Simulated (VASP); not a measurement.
Here is a VASP 6.6.1 calculation.

File INCAR:

```
SYSTEM = WS2
ALGO = Normal ; EDIFF = 1E-6
ENCUT = 520 ; GGA = PE
ISIF = 2 ; ISMEAR = -1
LASPH = .TRUE. ; LCHARG = .FALSE.
LREAL = .FALSE. ; LWAVE = .FALSE.
NBANDS = 35 ; NELM = 100
PREC = Accurate ; SIGMA = 0.05
```

Contents of KPOINTS:

```
k-points
0
G
  10 10 3
  0 0 0
```

The input POSCAR:

```
WS2
1.0
    3.1370217585      0.0000000000      0.0000000000
   -1.5685108793      2.7167405351      0.0000000000
    0.0000000000      0.0000000000     12.3310603717
W S
2 4
Direct
    0.6666666667      0.3333333333      0.7500000000
    0.3333333333      0.6666666667      0.2500000000
    0.6666666667      0.3333333333      0.3750000000
    0.3333333333      0.6666666667      0.8750000000
    0.6666666667      0.3333333333      0.1250000000
    0.3333333333      0.6666666667      0.6250000000
```

Potentials or basis: VASP PAW PBE potentials, release 64 (W_sv, S).

The run is started by

```bash
$ cat potpaw_PBE.64/W_sv/POTCAR potpaw_PBE.64/S/POTCAR > POTCAR
$ mpirun -np 1 vasp_std > vasp.out
```

Question: What does it give for the band gap on the k mesh?

Answer: 1.10 eV (least direct gap 2.20 eV).

Question: Estimate the largest force.

Answer: 0.893 eV/Å.

Question: What does it give for the pressure?

Answer: 9.5 GPa.

Forces on the atoms (eV/Å):
```
W    0.000  0.000  0.000
W    0.000  0.000  0.000
S    0.000  0.000  0.893
S    0.000  0.000  0.893
S    0.000  0.000 -0.893
S    0.000  0.000 -0.893
```

Caveat: the cell stands under pressure; spin-orbit coupling is left out, which moves the levels of the heavy elements; this functional lacks dispersion, which binds layers or chains, so the pressure and a relaxed spacing across them are unreliable. A hybrid or GW would open this gap; PBE tends to underestimate it.

Timing: the PBE single point behind this (6 atoms in its input) needed 72 s (wall time) on one MPI rank of Intel Xeon Platinum 8259CL (Skylake/Cascade Lake). The host was shared, so the time is rough.
